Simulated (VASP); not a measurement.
Wanted: the native input for a VASP 6.6.1 run.

```
Task                   : single point
Functional             : PBE
Potentials or basis    : VASP PAW PBE potentials, release 64 (Al, Si, N)
Cutoff                 : 600 eV
k mesh                 : 7 × 7 × 3
Occupations            : gaussian, width 0.2 eV
Spin                   : no spin polarisation
Dipole correction      : no
Further INCAR settings : ALGO = Normal; EDIFF = 1e-06; NBANDS = 16
```

The structure of AlSi2N lies in POSCAR:

```
AlSi2N
1.0
    2.6671342505      0.0000000000      0.0000000000
    0.0000000000      2.6671342505      0.0000000000
    0.0000000000      0.0000000000      8.8631735119
Al Si N
1 2 1
Direct
    0.0000000000      0.0000000000      0.1291900984
    0.0000000000      0.0000000000      0.5109544722
    0.5000000000      0.5000000000      0.7349304721
    0.5000000000      0.5000000000      0.1249249573
```

The cell was generated, and may not be a known phase.

One way to write it, as run:

INCAR

```
  PREC = Accurate
  ENCUT = 600
  EDIFF = 1E-6
  ISMEAR = 0
  SIGMA = 0.2
  LREAL = F
  LASPH = T
  NELM = 120
  ALGO = Normal
  ISIF = 2
  LWAVE = F
  LCHARG = F
  GGA = PE
  NBANDS = 16
  GGA_COMPAT = F
```

KPOINTS

```
Automatic mesh
0
Gamma
  7 7 3
```

Potentials or basis: VASP PAW PBE potentials, release 64 (Al, Si, N).

Launch:

```console
$ cat potpaw_PBE.64/Al/POTCAR potpaw_PBE.64/Si/POTCAR potpaw_PBE.64/N/POTCAR > POTCAR
$ mpirun -np 1 vasp_std > vasp.out
```

It gave:

| Quantity | Value |
| --- | --- |
| Pressure | 0.0 GPa |
| Largest force | 0.068 eV/Å |
| Band gap on the k mesh | zero (bands 8 and 9 overlap by 3.78 eV) |

It took 37 s on 1 thread of Intel Xeon 8259CL, with other jobs on the host, peak memory 0.2 GiB.
